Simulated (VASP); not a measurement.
# Si4Ru in VASP: notebook

The runs below take Si4Ru through single point, relaxation of cell and atoms, with PBE.

Program: VASP 6.6.1. These are calculated values, not measurements. Logs are shortened: lines on timing, memory, paths and dates and some standing lists are left out, and cuts for length are marked.

## Step 1: The cell of the first run

Symmetry: P4/mmm, No. 123, tetragonal system. The conventional cell has a = 3.014 Å, b = 3.014 Å, c = 8.165 Å, α = 90.00°, β = 90.00°, γ = 90.00°. Si (site symmetry 4mm) has 9 Si at 2.52 to 3.01 Å and 1 Ru at 2.82 Å within 3.3 Å. Within 3.3 Å of Si (site symmetry 4mm) lie 9 Si at 2.53 to 3.01 Å and 4 Ru at 2.58 Å. Ru (site symmetry 4/mmm) has 10 Si at 2.58 to 2.82 Å and 4 Ru at 3.01 Å within 3.4 Å.

## Step 2: Single point, PBE

Contents of INCAR:

```
SYSTEM = Si4Ru
PREC = Accurate
ENCUT = 520
EDIFF = 1E-7
ISMEAR = 0
SIGMA = 0.2
LREAL = .FALSE.
LASPH = .TRUE.
NELM = 80
ALGO = Normal
ISIF = 2
LWAVE = .FALSE.
LCHARG = .FALSE.
GGA = PE
NBANDS = 41
```

Contents of KPOINTS:

```
regular mesh
0
G
  8 4 4
  0 0 0
```

Contents of POSCAR:

```
Si4Ru
1.0
    0.0000000000     -3.0140954748      0.0000000000
   -6.0281909497      0.0000000000      0.0000000000
    0.0000000000      0.0000000000     -8.1654418024
Si Ru
8 2
Direct
    0.5000000000      0.7500000000      0.1540868627
    0.5000000000      0.2500000000      0.1540868627
    0.5000000000      0.7500000000      0.8459131373
    0.5000000000      0.2500000000      0.8459131373
    1.0000000000      0.5000000000      0.6780500781
    1.0000000000      1.0000000000      0.6780500781
    1.0000000000      1.0000000000      0.3219499219
    1.0000000000      0.5000000000      0.3219499219
    0.5000000000      0.7500000000      0.5000000000
    0.5000000000      0.2500000000      0.5000000000
```

Potentials or basis: VASP PAW PBE potentials, release 64 (Si, Ru_pv).

The run is started by

```console
$ cat potpaw_PBE.64/Si/POTCAR potpaw_PBE.64/Ru_pv/POTCAR > POTCAR
$ mpirun -np 1 vasp_std > vasp.out
```

OUTCAR:

```text
SYSTEM = Si4Ru
   PREC = Accurate
   ENCUT = 520
   EDIFF = 1E-7
   ISMEAR = 0
   LREAL = .FALSE.
   LASPH = .TRUE.
   NELM = 80
   ISIF = 2
   GGA = PE

 ion  position               nearest neighbor table
   1  0.500  0.750  0.154-   3 2.52   7 2.53   8 2.53   7 2.53   8 2.53   9 2.82   2 3.01   2 3.01

   2  0.500  0.250  0.154-   4 2.52   7 2.53   8 2.53   7 2.53   8 2.53  10 2.82   1 3.01   1 3.01

   3  0.500  0.750  0.846-   1 2.52   5 2.53   6 2.53   5 2.53   6 2.53   9 2.82   4 3.01   4 3.01

   4  0.500  0.250  0.846-   2 2.52   5 2.53   6 2.53   5 2.53   6 2.53  10 2.82   3 3.01   3 3.01

   5  0.000  0.500  0.678-   3 2.53   4 2.53   3 2.53   4 2.53   9 2.58  10 2.58   9 2.58  10 2.58
                             8 2.91   6 3.01   6 3.01
   6  0.000  0.000  0.678-   3 2.53   4 2.53   3 2.53   4 2.53   9 2.58  10 2.58   9 2.58  10 2.58
                             7 2.91   5 3.01   5 3.01
   7  0.000  0.000  0.322-   1 2.53   2 2.53   1 2.53   2 2.53   9 2.58  10 2.58   9 2.58  10 2.58
                             6 2.91   8 3.01   8 3.01
   8  0.000  0.500  0.322-   1 2.53   2 2.53   1 2.53   2 2.53   9 2.58  10 2.58   9 2.58  10 2.58
                             5 2.91   7 3.01   7 3.01
   9  0.500  0.750  0.500-   5 2.58   6 2.58   7 2.58   8 2.58   5 2.58   6 2.58   7 2.58   8 2.58
                             1 2.82   3 2.82  10 3.01  10 3.01
  10  0.500  0.250  0.500-   5 2.58   6 2.58   7 2.58   8 2.58   5 2.58   6 2.58   7 2.58   8 2.58
                             2 2.82   4 2.82   9 3.01   9 3.01

  LATTYP: Found a simple orthorhombic cell.
 ALAT       =     3.0140954748
 B/A-ratio  =     2.0000000000
 C/A-ratio  =     2.7090853195

  Lattice vectors:

 A1 = (   0.0000000000,  -3.0140954748,   0.0000000000)
 A2 = (  -6.0281909497,   0.0000000000,   0.0000000000)
 A3 = (   0.0000000000,   0.0000000000,  -8.1654418024)

Analysis of symmetry for initial positions (statically):
=====================================================================
 Subroutine PRICEL returns following result:

  LATTYP: Found a simple tetragonal cell.
 ALAT       =     3.0140954748
 C/A-ratio  =     2.7090853195

  Lattice vectors:

 A1 = (   0.0000000000,  -3.0140954748,   0.0000000000)
 A2 = (  -3.0140954748,   0.0000000000,   0.0000000000)
 A3 = (   0.0000000000,   0.0000000000,  -8.1654418024)

   2 primitive cells build up your supercell.

 Routine SETGRP: Setting up the symmetry group for a
 simple orthorhombic supercell.

 Subroutine GETGRP returns: Found  8 space group operations
 (whereof  8 operations were pure point group operations)
 out of a pool of  8 trial point group operations.

The static configuration has the point symmetry D_2h.

Analysis of symmetry for dynamics (positions and initial velocities):
=====================================================================
 Subroutine PRICEL returns following result:

  LATTYP: Found a simple tetragonal cell.
 ALAT       =     3.0140954748
 C/A-ratio  =     2.7090853195

  Lattice vectors:

 A1 = (   0.0000000000,  -3.0140954748,   0.0000000000)
 A2 = (  -3.0140954748,   0.0000000000,   0.0000000000)
 A3 = (   0.0000000000,   0.0000000000,  -8.1654418024)

   2 primitive cells build up your supercell.

 Routine SETGRP: Setting up the symmetry group for a
 simple orthorhombic supercell.

 Subroutine GETGRP returns: Found  8 space group operations
 (whereof  8 operations were pure point group operations)
 out of a pool of  8 trial point group operations.

The dynamic configuration has the point symmetry D_2h.

 Subroutine INISYM returns: Found  8 space group operations
 (whereof  8 operations are pure point group operations),
 and found     2 'primitive' translations

----------------------------------------------------------------------------------------

                                     Primitive cell

  volume of cell :      74.1812

  direct lattice vectors                    reciprocal lattice vectors
     0.000000000 -3.014095475  0.000000000     0.000000000 -0.331774494  0.000000000
    -3.014095475  0.000000000  0.000000000    -0.331774494  0.000000000  0.000000000
     0.000000000  0.000000000 -8.165441802     0.000000000  0.000000000 -0.122467348

  length of vectors
     3.014095475  3.014095475  8.165441802     0.331774494  0.331774494  0.122467348

  position of ions in fractional coordinates (direct lattice)
     0.500000000  0.500000000  0.154086863
     0.500000000  0.500000000  0.845913137
     0.000000000  0.000000000  0.678050078
     0.000000000  0.000000000  0.321949922
     0.500000000  0.500000000  0.500000000

  ion indices of the primitive-cell ions
   primitive index   ion index
                 1           1
                 2           3
                 3           5
                 4           7
                 5           9

----------------------------------------------------------------------------------------

 KPOINTS: regular mesh

Automatic generation of k-mesh.
 Grid dimensions read from file:
 generate k-points for:    8    4    4

 Generating k-lattice:

  Cartesian coordinates                     Fractional coordinates (reciprocal lattice)
     0.000000000 -0.041471812  0.000000000     0.125000000  0.000000000  0.000000000
    -0.041471812  0.000000000  0.000000000     0.000000000  0.250000000  0.000000000
     0.000000000  0.000000000 -0.030616837     0.000000000  0.000000000  0.250000000

  Length of vectors
     0.041471812  0.041471812  0.030616837

  Shift w.r.t. Gamma in fractional coordinates (k-lattice)
     0.000000000  0.000000000  0.000000000

 Subroutine IBZKPT returns following result:
 ===========================================

 Found     45 irreducible k-points:

 Following reciprocal coordinates:
            Coordinates               Weight
  0.000000  0.000000  0.000000      1.000000
  0.125000  0.000000  0.000000      2.000000
  0.250000  0.000000  0.000000      2.000000
  0.375000  0.000000  0.000000      2.000000
  0.500000  0.000000  0.000000      1.000000
  0.000000  0.250000  0.000000      2.000000
[... 16 lines left out ...]
  0.250000  0.250000  0.250000      8.000000
  0.375000  0.250000  0.250000      8.000000
 [... further k-points ...]
   k-points           NKPTS =     45   k-points in BZ     NKDIM =     45   number of bands    NBANDS=     41
   number of dos      NEDOS =    301   number of ions     NIONS =     10
   total plane-waves  NPLWV =  73728
   dimension x,y,z NGX =    24 NGY =   48 NGZ =   64
   dimension x,y,z NGXF=    48 NGYF=   96 NGZF=  128
   ions per type =               8   2
   NGX,Y,Z   is equivalent  to a cutoff of  13.24, 13.24, 13.03 a.u.
   NGXF,Y,Z  is equivalent  to a cutoff of  26.47, 26.47, 26.06 a.u.
 SYSTEM =  Si4Ru
   PREC   = accura    normal or accurate (medium, high low for compatibility)
   ISTART =      0    job   : 0-new  1-cont  2-samecut
   ICHARG =      2    charge: 1-file 2-atom 10-const
   ISPIN  =      1    spin polarized calculation?
   LNONCOLLINEAR =      F non collinear calculations
   LSORBIT =      F    spin-orbit coupling
   LASPH  =      T    aspherical Exc in radial PAW
   ENCUT  =  520.0 eV  38.22 Ry    6.18 a.u.   5.60 11.21 15.18*2*pi/ulx,y,z
   NELM   =     80;   NELMIN=  2; NELMDL= -5     # of ELM steps
   EDIFF  = 0.1E-06   stopping-criterion for ELM
   LREAL  =      F    real-space projection
   EDIFFG = 0.1E-05   stopping-criterion for IOM
   NSW    =      0    number of steps for IOM
   IBRION =     -1    ionic relax: 0-MD 1-quasi-New 2-CG
   NFREE  =      0    steps in history (QN), initial steepest desc. (CG)
   ISIF   =      2    stress and relaxation
   ISYM   =      2    0-nonsym 1-usesym 2-fastsym
   POTIM  = 0.5000    time-step for ionic-motion
   TEBEG  =    0.0;   TEEND  =   0.0 temperature during run
   PSTRESS=    0.0 pullay stress
   NELECT =      60.0000    total number of electrons
   NUPDOWN=      -1.0000    fix difference up-down
   EMIN   =  10.00;   EMAX   =-10.00  energy-range for DOS
   EFERMI =   0.00;   METHOD = LEGACY
   ISMEAR =     0;   SIGMA  =   0.20  broadening in eV -4-tet -1-fermi 0-gaus
   EFERMI_NEDOS =   21; number of points for ismear=-14 and -15
   IALGO  =     38    algorithm
   IMIX   =      4    mixing-type and parameters
     AMIX     =   0.40;   BMIX     =  1.00
     AMIX_MAG =   1.60;   BMIX_MAG =  1.00
  volume/ion in A,a.u.               =      14.84       100.12
  Fermi-wavevector in a.u.,A,eV,Ry     =   1.210646  2.287790 19.941582  1.465665
  Thomas-Fermi vector in A             =   2.346187
   LORBIT       =      0    0 simple, 1 ext, 2 COOP (PROOUT), +10 PAW based schemes
   GGA     = PE    functional components
   LHFCALC =     F    Hartree Fock is set to
   AEXX    =    0.0000 exact exchange contribution
   IVDW    =     0    specifies the selected vdW correction
   LEPSILON=     F    determine dielectric tensor
   LRPA    =     F    only Hartree local field effects (RPA)
 non-spin polarized calculation
 Gauss-broadening in eV      SIGMA  =   0.20
  energy-cutoff  :      520.00
  volume of cell :      148.36
 maximum number of plane-waves:      4038
 NGX is ok and might be reduce to    24

 number of electron      60.0000004 magnetization

 Free energy of the ion-electron system (eV)
  ---------------------------------------------------
  ext. energy  EPLUGINS =         0.00000000
  ---------------------------------------------------
  free energy    TOTEN  =       -60.94288987 eV

  energy without entropy =      -60.89048399  energy(sigma->0) =      -60.91668693

 E-fermi :  10.1618     XC(G=0): -11.4140

 val. band max:       10.1187690468   @ k =   0.5000   0.2500   0.0000
 cond. band min:      10.1941497180   @ k =   0.5000   0.2500   0.5000
 fundamental gap:      0.0753806712
 Fermi energy:        10.1618270484

 k-point     1 :       0.0000    0.0000    0.0000
  band No.  band energies     occupation
      1     -33.0130      2.00000
      2     -32.8978      2.00000
      3     -32.8760      2.00000
      4     -32.8210      2.00000
      5     -32.8210      2.00000
      6     -32.8036      2.00000
[... 1045 lines left out ...]
     40      13.8180      0.00000
     41      14.0590      0.00000

 [... further k-points ...]

------------------------ aborting loop because EDIFF is reached ----------------------------------------

  FORCE on cell =-STRESS in cart. coord.  units (eV):
  Direction    XX          YY          ZZ          XY          YZ          ZX
  --------------------------------------------------------------------------------------
  -------------------------------------------------------------------------------------
  Total       -0.2221823     -0.2221902      0.1605512     -0.0000000      0.0000000      0.0000000
  in kB       -2.3993649     -2.3994510      1.7338063     -0.0000000      0.0000000      0.0000000
  external PRESSURE =      -1.0216698 kB  Pullay stress =       0.0000000 kB

 VOLUME and BASIS-vectors are now :
 -----------------------------------------------------------------------------
  energy-cutoff  :      520.00
  volume of cell :      148.36
      direct lattice vectors                 reciprocal lattice vectors
     0.000000000 -3.014095475  0.000000000     0.000000000 -0.331774494  0.000000000
    -6.028190950  0.000000000  0.000000000    -0.165887247  0.000000000  0.000000000
     0.000000000  0.000000000 -8.165441802     0.000000000  0.000000000 -0.122467348

 POSITION                                       TOTAL-FORCE (eV/Angst)
 -----------------------------------------------------------------------------------
     -4.52114     -1.50705     -1.25819        -0.000000     -0.000000     -0.013378
     -1.50705     -1.50705     -1.25819        -0.000000     -0.000000     -0.013378
     -4.52114     -1.50705     -6.90725        -0.000000      0.000000      0.013378
     -1.50705     -1.50705     -6.90725        -0.000000      0.000000      0.013378
     -3.01410      0.00000     -5.53658         0.000000      0.000000      0.049140
      0.00000      0.00000     -5.53658         0.000000      0.000000      0.049140
      0.00000      0.00000     -2.62886         0.000000     -0.000000     -0.049140
     -3.01410      0.00000     -2.62886         0.000000     -0.000000     -0.049140
     -4.52114     -1.50705     -4.08272         0.000000     -0.000000      0.000000
     -1.50705     -1.50705     -4.08272         0.000000     -0.000000      0.000000
 -----------------------------------------------------------------------------------
    total drift:                                0.000000     -0.000000      0.000000

  FREE ENERGIE OF THE ION-ELECTRON SYSTEM (eV)
  ---------------------------------------------------
  free  energy   TOTEN  =       -60.9428898724 eV

  energy  without entropy=      -60.8904839902  energy(sigma->0) =      -60.91668693
```

Wall time 2.4 min (1 thread of AMD EPYC 9R45 (Zen 5), shared host); peak memory 0.34 GiB.

Results:

| Item | Value |
| --- | --- |
| Free energy | -60.9429 eV |
| Pressure | -0.1 GPa |
| Largest force | 0.049 eV/Å |
| Band gap on the k mesh | zero (bands 30 and 31 overlap by 2.67 eV) |

Forces in eV/Å, atoms in the order of the input:
```
Si   0.000  0.000 -0.013
Si   0.000  0.000 -0.013
Si   0.000  0.000  0.013
Si   0.000  0.000  0.013
Si   0.000  0.000  0.049
Si   0.000  0.000  0.049
Si   0.000  0.000 -0.049
Si   0.000  0.000 -0.049
Ru   0.000  0.000  0.000
Ru   0.000  0.000  0.000
```

Levels at points of the mesh, in eV from the Fermi level:
| k point | band 27 | band 28 | band 29 | band 30 | band 31 | band 32 | band 33 | band 34 |
| --- | --- | --- | --- | --- | --- | --- | --- | --- |
| (0.00, 0.00, 0.00) | -0.44 | 0.08 | 0.57 | 0.57 | 0.65 | 2.20 | 2.52 | 2.52 |
| (0.50, 0.00, 0.00) | -1.89 | -1.89 | -1.08 | -1.08 | -0.44 | 0.08 | 0.30 | 0.65 |
| (0.00, 0.50, 0.00) | -0.81 | -0.81 | -0.30 | -0.30 | 1.48 | 1.48 | 1.80 | 1.80 |
| (0.50, 0.50, 0.00) | -1.04 | -1.04 | -0.67 | -0.67 | 0.09 | 0.09 | 0.64 | 0.64 |
| (0.00, 0.00, 0.50) | -0.65 | 0.63 | 0.83 | 0.83 | 0.88 | 1.93 | 1.93 | 2.76 |
| (0.50, 0.00, 0.50) | -1.96 | -1.89 | -1.67 | -0.42 | 0.30 | 0.32 | 0.32 | 0.63 |
| (0.00, 0.50, 0.50) | -2.04 | -2.04 | 1.43 | 1.43 | 2.03 | 2.03 | 2.15 | 2.15 |
| (0.50, 0.50, 0.50) | -1.77 | -1.77 | -1.22 | -1.22 | -0.16 | -0.16 | 0.26 | 0.26 |

## Step 3: Single point, PBE

Contents of INCAR:

```
ALGO = Normal
EDIFF = 1E-6
ENCUT = 520
GGA = PE
ISIF = 2
ISMEAR = 0
LASPH = T
LCHARG = F
LREAL = F
LWAVE = F
NBANDS = 41
NELM = 80
PREC = Accurate
SIGMA = 0.2
```

Contents of KPOINTS:

```
k-points
0
Gamma
  8 4 4
```

Contents of POSCAR:

```
Si4Ru
1.0
    0.0000704555     -3.0060621697      0.0036796300
   -6.0119004274      0.0001559396      0.0019476927
    0.0023988494      0.0086769438     -8.2246233397
Si Ru
8 2
Direct
    0.4982531442      0.7495598421      0.1542896582
    0.4982686018      0.2499709953      0.1542684554
    0.5017090580      0.7500196062      0.8457322792
    0.5017472320      0.2504459002      0.8457151819
    1.0010867518      0.5001575293      0.6764098976
    1.0010929297      1.0001413183      0.6766888228
    0.9989115239      0.9998632607      0.3233164306
    0.9989183482      0.4998414772      0.3235774077
    0.5000051448      0.7500643587      0.4999988531
    0.5000072653      0.2499357120      0.5000030135
```

Potentials or basis: VASP PAW PBE potentials, release 64 (Si, Ru_pv).

The run is started by

```console
$ cat potpaw_PBE.64/Si/POTCAR potpaw_PBE.64/Ru_pv/POTCAR > POTCAR
$ mpirun -np 1 vasp_std > vasp.out
```

Wall time 4 min (1 thread of AMD EPYC 9R45 (Zen 5), shared host); peak memory 0.43 GiB.

It converged, with:

```yaml
Free_energy: -60.9451 eV
Pressure: -0.1 GPa
Largest_force: 0.007 eV/Å
Band_gap_on_the_k_mesh: zero (bands 30 and 31 overlap by 2.63 eV)
```

Forces on the atoms (eV/Å):
```
Si  -0.001 -0.002 -0.004
Si   0.000 -0.002 -0.004
Si   0.000  0.001  0.004
Si   0.000  0.002  0.004
Si   0.000  0.001 -0.007
Si   0.000  0.001 -0.006
Si   0.000 -0.001  0.006
Si   0.000 -0.001  0.007
Ru   0.000  0.000  0.000
Ru   0.000  0.000  0.000
```

Levels at points of the mesh, in eV from the Fermi level:
```csv
k point,band 27,band 28,band 29,band 30,band 31,band 32,band 33,band 34
"(0.00, 0.00, 0.00)",-0.56,0.07,0.58,0.67,0.67,2.16,2.58,2.58
"(0.50, 0.00, 0.00)",-1.92,-1.88,-1.09,-1.09,-0.56,0.07,0.32,0.58
"(0.00, 0.50, 0.00)",-0.86,-0.86,-0.34,-0.34,1.47,1.48,1.90,1.91
"(0.50, 0.50, 0.00)",-0.99,-0.98,-0.63,-0.63,0.12,0.13,0.64,0.65
"(0.00, 0.00, 0.50)",-0.76,0.58,0.89,0.91,0.91,2.01,2.01,2.60
"(0.50, 0.00, 0.50)",-2.02,-1.88,-1.62,-0.46,0.26,0.26,0.32,0.58
"(0.00, 0.50, 0.50)",-2.08,-2.08,1.35,1.35,1.98,1.99,2.24,2.24
"(0.50, 0.50, 0.50)",-1.80,-1.80,-1.17,-1.17,-0.11,-0.10,0.27,0.27
```

(Continued in part 2 of 2.)

The gap in the log of VASP goes by the Fermi energy; the results here count the filled bands.